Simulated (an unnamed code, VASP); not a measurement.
**One calculation of ZnO2, two programs**

File INCAR:

```
SYSTEM = ZnO2
PREC = Accurate
ENCUT = 1000
EDIFF = 1E-6
ISMEAR = 0
SIGMA = 0.1
LREAL = .False.
LASPH = .True.
NELM = 200
ALGO = Normal
ISIF = 2
LWAVE = .False.
LCHARG = .False.
ISPIN = 2
MAGMOM = 0 0 1 1 1 1
LORBIT = 11
LDIPOL = .True.
IDIPOL = 3
DIPOL = 0.5 0.5 0.500
GGA = PE
IVDW = 12
NBANDS = 37
GGA_COMPAT = .False.
NELMDL = -8
```

Contents of KPOINTS:

```
regular mesh
0
Gamma
  6 6 1
  0 0 0
```

File POSCAR:

```
ZnO2
1.0
    2.8819234100      0.0000000000      0.0000000000
   -1.4409617000      2.4958191400      0.0000000000
    0.0000000000      0.0000000000     21.0000000000
Zn O
2 4
Direct
    0.6666666700      0.3333333300      0.3861667800
    0.0000000000      0.0000000000      0.6138332200
    0.0000000000      0.0000000000      0.4378571400
    0.3333333300      0.6666666700      0.3379854400
    0.3333333300      0.6666666700      0.5621428600
    0.6666666700      0.3333333300      0.6620145600
```

Input for the unnamed code:

```yaml
crystal:
  lattice:
    - [2.88192341, 0.0, 0.0]
    - [-1.4409617, 2.49581914, 0.0]
    - [0.0, 0.0, 21.0]
  atoms:
    - { symbol: Zn, position: [0.66666667, 0.33333333, 0.38616678] }
    - { symbol: Zn, position: [0.0, 0.0, 0.61383322] }
    - { symbol: O, position: [0.0, 0.0, 0.43785714], spin: 1.0 }
    - { symbol: O, position: [0.33333333, 0.66666667, 0.33798544], spin: 1.0 }
    - { symbol: O, position: [0.33333333, 0.66666667, 0.56214286], spin: 1.0 }
    - { symbol: O, position: [0.66666667, 0.33333333, 0.66201456], spin: 1.0 }
  periodic: [true, true, false]
basis:
  ecutwfc: 420
kpoints:
  mp_grid: { grid: [6, 6, 1] }
hamiltonian:
  xc: pbe
  dispersion: d3bj
scf:
  occupations: { method: gaussian, width: 0.1 }
  lower_state_search: "off"
output:
  forces: true
  stress: true
  eigenvalues: true
  populations: true
magnetization:
  spin_polarized: true
```

Alike in both runs: task single point; functional PBE; dispersion D3(BJ); k mesh 6 × 6 × 1; occupations gaussian, width 0.1 eV; collinear spin.

```csv
,VASP,unnamed code
version,VASP 6.6.1,unnamed code
potentials or method,"VASP PAW PBE potentials, release 64 (Zn, O_h)","scalar-relativistic, plane waves, PAW"
plane-wave cutoff (eV),1000,420
valence electrons in the cell,48,48
```

```tsv
	VASP	unnamed code	unnamed code less VASP
gap on the k mesh at the Fermi level (eV)	0.06	0.09	+0.024
least direct gap on the mesh (eV)	0.08	0.09	+0.007
rms of the force components (eV/Å)	0.214	0.194	-0.0200
net moment per atom (μB)	0.67	0.67	0.000
size of the moment on the site where the two differ most (μB)	0.58	0.83	+0.255
```

Site moments also hang on the region over which each program counts them. Atom by atom the forces differ by 0.059 eV/Å (rms over components). The unnamed code's warnings: slab cell height set, structure snapped to symmetry.

Time and hardware:

- unnamed code: 47 s of wall time on 1 thread of an Intel Xeon at 2.5 GHz (Skylake/Cascade Lake), started by `dft run input.yaml --threads 1 --pin off --max-ram 2560MiB --backend cpu --events-out ev --progress --plain --runs-dir out`.

Each run was timed once on a shared host, so it is rough. A run may also have computed things that aren't shown. The unnamed code was a development build. These times show the scale of the cost.
